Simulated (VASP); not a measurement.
Wanted: the native input for a VASP 6.6.1 run.

| Item | Value |
| --- | --- |
| Task | single point |
| Functional | LDA |
| Potentials or basis | VASP PAW LDA potentials, release 64 (Co, Si, Ni) |
| Cutoff | 520 eV |
| k mesh | 12 × 12 × 12 |
| Occupations | gaussian, width 0.1 eV |
| Spin | no spin polarisation |
| Dipole correction | no |
| k mesh for the DOS | 18 × 18 × 18 |
| Occupations for the DOS | tetrahedron |
| Further INCAR settings | ALGO = Fast; EDIFF = 1e-07; NBANDS = 36 |

The system is Co3Si4Ni.

```xyz
8
Lattice="3.1395 1.8126 2.5760 -3.1395 1.8126 2.5760 0.0000 -3.6252 2.5760" Properties=species:S:1:pos:R:3 pbc="T T T"
Co    1.5516   -1.6635    4.2473
Co    0.6648    2.1755    4.2473
Co   -2.2164   -0.5120    4.2473
Si   -1.5634    1.5993    3.4506
Si    0.0000    0.0000    5.0906
Si   -0.6033   -2.1536    3.4506
Si    2.1667    0.5543    3.4506
Ni    0.0000    0.0000    2.7275
```

The input as run:

POSCAR

```
Co3Si4Ni
1.0
    3.1394939620      1.8125876841      2.5759773632
   -3.1394939620      1.8125876841      2.5759773632
    0.0000000000     -3.6251753681      2.5759773633
Co Si Ni
3 4 1
Direct
    0.6437596003      0.1495380955      0.8555232334
    0.8555232334      0.6437596003      0.1495380955
    0.1495380955      0.8555232334      0.6437596003
    0.3445623067      0.8425564199      0.1524003696
    0.6587213740      0.6587213740      0.6587213740
    0.1524003696      0.3445623067      0.8425564199
    0.8425564199      0.1524003696      0.3445623067
    0.3529386007      0.3529386007      0.3529386007
```

INCAR.step1

```
SYSTEM = Co3Si4Ni
PREC = Accurate
ENCUT = 520
EDIFF = 1E-7
ISMEAR = 0
SIGMA = 0.1
LREAL = .FALSE.
LASPH = .TRUE.
NELM = 100
ALGO = Fast
ISIF = 2
LWAVE = .FALSE.
LCHARG = .TRUE.
LMAXMIX = 4
NBANDS = 36
```

KPOINTS.step1

```
regular mesh
0
G
  12 12 12
  0 0 0
```

INCAR.step2

```
SYSTEM = Co3Si4Ni
PREC = Accurate
ENCUT = 520
EDIFF = 1E-7
ISMEAR = -5
SIGMA = 0.1
LREAL = .FALSE.
LASPH = .TRUE.
NELM = 100
ALGO = Fast
ISIF = 2
LWAVE = .FALSE.
LCHARG = .FALSE.
LMAXMIX = 4
LORBIT = 10
NBANDS = 36
NEDOS = 2001
ICHARG = 11
```

KPOINTS.step2

```
regular mesh
0
G
  18 18 18
  0 0 0
```

Potentials or basis: VASP PAW LDA potentials, release 64 (Co, Si, Ni).

Command:

```bash
$ cat potpaw_LDA.64/Co/POTCAR potpaw_LDA.64/Si/POTCAR potpaw_LDA.64/Ni/POTCAR > POTCAR
$ cp INCAR.step1 INCAR
$ cp KPOINTS.step1 KPOINTS
$ mpirun -np 1 vasp_std > vasp.out
$ cp INCAR.step2 INCAR
$ cp KPOINTS.step2 KPOINTS
$ mpirun -np 1 vasp_std > vasp.out
```

Results of the run:

- Valence electrons inside the program's atomic spheres: Co 8.62; Si 1.61; Ni 9.64

Caveat: the run has no spin polarisation.

It took 61 min on 1 thread of Oxide Virtual Turin-like Processor, with other jobs on the host, peak memory 2.3 GiB.
